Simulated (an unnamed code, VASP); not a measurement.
**H3WCl4 in VASP and in the unnamed code**

The input INCAR:

```
SYSTEM = H3WCl4
PREC = Accurate
ENCUT = 600
EDIFF = 1E-6
ISMEAR = 0
SIGMA = 0.2
LREAL = .False.
LASPH = .True.
NELM = 80
ALGO = Fast
ISIF = 3
LWAVE = .False.
LCHARG = .False.
GGA = PE
IBRION = 2
NSW = 36
EDIFFG = -0.08
```

KPOINTS

```
Automatic mesh
0
Gamma
  3 3 3
  0 0 0
```

Contents of POSCAR:

```
H3WCl4
1.0
    3.4500000000      1.9918584300      3.5900000000
   -3.4500000000      1.9918584300      3.5900000000
    0.0000000000     -3.9837168600      3.5900000000
H W Cl
3 1 4
Direct
    0.8130000000      0.8130000000      0.2150000000
    0.8130000000      0.2150000000      0.8130000000
    0.2150000000      0.8130000000      0.8130000000
    0.0000000000      0.0000000000      0.0000000000
    0.7860000000      0.7860000000      0.7860000000
    0.2530000000      0.7070000000      0.2530000000
    0.7070000000      0.2530000000      0.2530000000
    0.2530000000      0.2530000000      0.7070000000
```

Input for the unnamed code:

```yaml
crystal:
  lattice:
    - [3.45, 1.99185843, 3.59]
    - [-3.45, 1.99185843, 3.59]
    - [0.0, -3.98371686, 3.59]
  atoms:
    - { symbol: H, position: [0.813, 0.813, 0.215] }
    - { symbol: H, position: [0.813, 0.215, 0.813] }
    - { symbol: H, position: [0.215, 0.813, 0.813] }
    - { symbol: W, position: [0.0, 0.0, 0.0] }
    - { symbol: Cl, position: [0.786, 0.786, 0.786] }
    - { symbol: Cl, position: [0.253, 0.707, 0.253] }
    - { symbol: Cl, position: [0.707, 0.253, 0.253] }
    - { symbol: Cl, position: [0.253, 0.253, 0.707] }
basis:
  ecutwfc: 420
kpoints:
  mp_grid: { grid: [3, 3, 3] }
hamiltonian:
  xc: pbe
scf:
  occupations: { method: gaussian, width: 0.2 }
  lower_state_search: "off"
output:
  forces: true
  stress: true
  eigenvalues: true
relax:
  adjacent_minimum: "off"
  f_tol: 0.08
  max_steps: 16
  cell: { stress_tol: 0.8 }
```

Alike in both runs: task relaxation of cell and atoms; functional PBE; k mesh 3 × 3 × 3; occupations gaussian, width 0.2 eV; no spin polarisation.

|  | VASP | unnamed code |
| --- | --- | --- |
| version | VASP 6.6.1 | unnamed code |
| potentials or method | VASP PAW PBE potentials, release 64 (H, W_sv, Cl) | scalar-relativistic, plane waves, PAW |
| plane-wave cutoff (eV) | 600 | 420 |
| valence electrons in the cell | 45 | 45 |

```tsv
	VASP	unnamed code	unnamed code less VASP
relaxed volume (Å³/atom)	24.48	23.24	-1.239
relaxed length of the cell vector where the two differ most in proportion (Å)	5.902	5.730	-0.1719
```

The k mesh is coarse, so the values compare programs but aren't converged. Spin-orbit coupling is off throughout. Noted on VASP's run: the volume moved by over 15 %.

Run times:

|  | VASP | unnamed code |
| --- | --- | --- |
| wall time | not given | 27 s |
| run on | 1 core | 1 thread |
| processor | virtual AMD Turin | Intel Xeon Platinum 8375C (Ice Lake) |
| launch command | `mpirun -np 1 vasp_std > vasp.out` | `dft run input.yaml --threads 1 --pin off --max-ram 2560MiB --backend cpu --events-out ev --progress --plain --runs-dir out` |

Each time is that of a single run on a host shared with other jobs, which can slow it. The unnamed code's time covers its whole relaxation, of 10 steps. The unnamed code was a development build.
